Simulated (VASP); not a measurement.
Write the native input for VASP 6.6.1 that does the following.

```
Task                   : single point
Functional             : r2SCAN
Potentials or basis    : VASP PAW PBE potentials, release 64 (O)
Cutoff                 : 520 eV
k mesh                 : 1 × 1 × 1
Occupations            : fermi-dirac, width 0.01 eV
Spin                   : collinear spin, ferromagnetic start
Starting moments       : [1.0, 1.0] μB
Dipole correction      : no
Further INCAR settings : ALGO = Normal; EDIFF = 1e-07; NBANDS = 17
```

O2, in a box:

```
O
1.0
    12.00000    0.00000    0.00000
     0.00000   12.30000    0.00000
     0.00000    0.00000   12.60000
O
2
Direct
  0.50000 0.50000 0.45216
  0.50000 0.50000 0.54784
```

These files were run (other wordings do the same):

POSCAR

```
O
1.0
   12.0000000000      0.0000000000      0.0000000000
    0.0000000000     12.3000000000      0.0000000000
    0.0000000000      0.0000000000     12.6000000000
O
2
Direct
    0.5000000000      0.5000000000      0.4521613620
    0.5000000000      0.5000000000      0.5478386380
```

INCAR.step1

```
  PREC = Accurate
  ENCUT = 520
  ISMEAR = -1
  SIGMA = 0.01
  LREAL = F
  LASPH = T
  NELM = 150
  ISPIN = 2
  MAGMOM = 1 1
  NBANDS = 17
  GGA = PE
  ALGO = Normal
  EDIFF = 1E-4
  LWAVE = T
  LCHARG = F
```

INCAR.step2

```
  PREC = Accurate
  ENCUT = 520
  EDIFF = 1E-7
  ISMEAR = -1
  SIGMA = 0.01
  LREAL = F
  LASPH = T
  NELM = 150
  ALGO = Normal
  ISIF = 2
  LWAVE = F
  LCHARG = T
  ISPIN = 2
  MAGMOM = 1 1
  LORBIT = 11
  METAGGA = R2SCAN
  LMIXTAU = T
  LELF = T
  LVHAR = T
  NBANDS = 17
  ISTART = 1
```

KPOINTS

```
Automatic mesh
0
Gamma
  1 1 1
```

Potentials or basis: VASP PAW PBE potentials, release 64 (O).

Run with:

```sh
$ cat potpaw_PBE.64/O/POTCAR > POTCAR
$ cp INCAR.step1 INCAR
$ mpirun -np 1 vasp_gam > vasp.out
$ cp INCAR.step2 INCAR
$ mpirun -np 1 vasp_gam > vasp.out
```

Results of the run:

```json
{
  "Largest force": "1.428 eV/Å",
  "Gap between the frontier levels": "3.45 eV",
  "Net moment": "2.00 μB per cell",
  "Site moments": "O +0.83 μB",
  "Valence electrons inside the program's atomic spheres": "O 4.94"
}
```

Caveat: the standard files for N, O and F lose accuracy on very short bonds; the PAW data sets were made with another functional, which shifts forces and pressure a little.

It took 10 min on 1 thread of Intel(R) Xeon(R) 6975P-C (Granite Rapids) (shared host), peak memory 2.4 GiB.
